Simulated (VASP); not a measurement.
**Cr: single point with LDA**

Crystal: Cr.

```
Cr
1.0
    -1.39425    1.39425    1.39425
     1.39425   -1.39425    1.39425
     1.39425    1.39425   -1.39425
Cr
1
Cartesian
  0.0000 0.0000 0.0000
```

```json
{
 "Program": "VASP 6.6.1",
 "Task": "single point",
 "Functional": "LDA",
 "Potentials or basis": "VASP PAW LDA potentials, release 64 (Cr_pv)",
 "Cutoff": "520 eV",
 "k mesh": "16 × 16 × 16",
 "Occupations": "methfessel-paxton, width 1 eV",
 "Spin": "no spin polarisation",
 "Dipole correction": "no",
 "Further INCAR settings": "ALGO = Normal; EDIFF = 1e-07; NBANDS = 12"
}
```

| Property | Result |
| --- | --- |
| Pressure | -2.2 GPa |
| Band gap on the k mesh | zero (band 6 reaches 14.41 eV, above the bottom of band 7 at 10.71 eV) |

Levels at points of the mesh, in eV from the Fermi level:
```tsv
k point	band 3	band 4	band 5	band 6	band 7	band 8	band 9	band 10
(0.00, 0.00, 0.00)	-42.21	-7.95	-0.96	-0.96	-0.96	1.21	1.21	5.42
(0.50, 0.00, 0.00)	-42.22	-4.72	-2.66	1.25	1.44	1.59	3.17	5.42
(0.50, 0.50, 0.50)	-42.99	-4.72	-4.72	2.74	2.74	2.74	5.42	11.26
```

Run time: 18 s on 1 thread of AMD EPYC 7R43 64-Core Processor (Zen 3) (shared host), peak memory 0.09 GiB.

Caveat: the run has no spin polarisation. Spin polarisation is off, so any magnetic state and its effect on volume and gap are missing.
